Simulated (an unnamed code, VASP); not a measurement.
# Li3Os in VASP and in the unnamed code

```
CELL_PARAMETERS angstrom
5.08561 0.00000 0.00000
-2.54281 4.40427 0.00000
0.00000 0.00000 4.86512
ATOMIC_POSITIONS crystal
Li 0.49972 0.49972 0.25000
Li 0.00000 0.49972 0.75000
Li 0.50028 0.00000 0.25000
Li 0.50028 0.50028 0.75000
Li 0.00000 0.50028 0.25000
Li 0.49972 0.00000 0.75000
Os 0.00000 0.00000 0.00000
Os 0.00000 0.00000 0.50000
```

Alike in both runs: functional PBE; k mesh 6 × 6 × 4; occupations gaussian, width 0.1 eV; no spin polarisation.

The unnamed code relaxed the structure, and its values are those at the end. VASP's run is a single point on that final structure, the one shown.

|  | VASP | unnamed code |
| --- | --- | --- |
| version | VASP 6.6.1 | unnamed code |
| potentials or method | VASP PAW PBE potentials, release 64 (Li_sv, Os_sv_GW) | scalar-relativistic, plane waves, PAW |
| plane-wave cutoff (eV) | 880 | 420 |
| valence electrons in the cell | 50 | 50 |

```csv
,VASP,unnamed code,unnamed code less VASP
gap on the k mesh at the Fermi level (eV),none,none,-
pressure (GPa),0.0,0.0,+0.03
```

A gap of «none» marks a metal or a gap that the smearing closes.

Neither program's run includes spin-orbit coupling.

Run times:

|  | VASP | unnamed code |
| --- | --- | --- |
| wall time | not given | 41 s |
| run on | 1 core | 1 thread |
| processor | Intel Xeon Platinum 8259CL (Skylake/Cascade Lake) | Arm Neoverse V2 |
| launch command | `mpirun -np 1 vasp_std > vasp.out` | `dft run input.yaml --threads 1 --pin off --max-ram 2560MiB --backend cpu --events-out ev --progress --plain --runs-dir out` |

Each run was timed once on a shared host, so it is rough. The unnamed code's time covers its whole relaxation, of 9 steps. The unnamed code was a development build. These times show the scale of the cost.
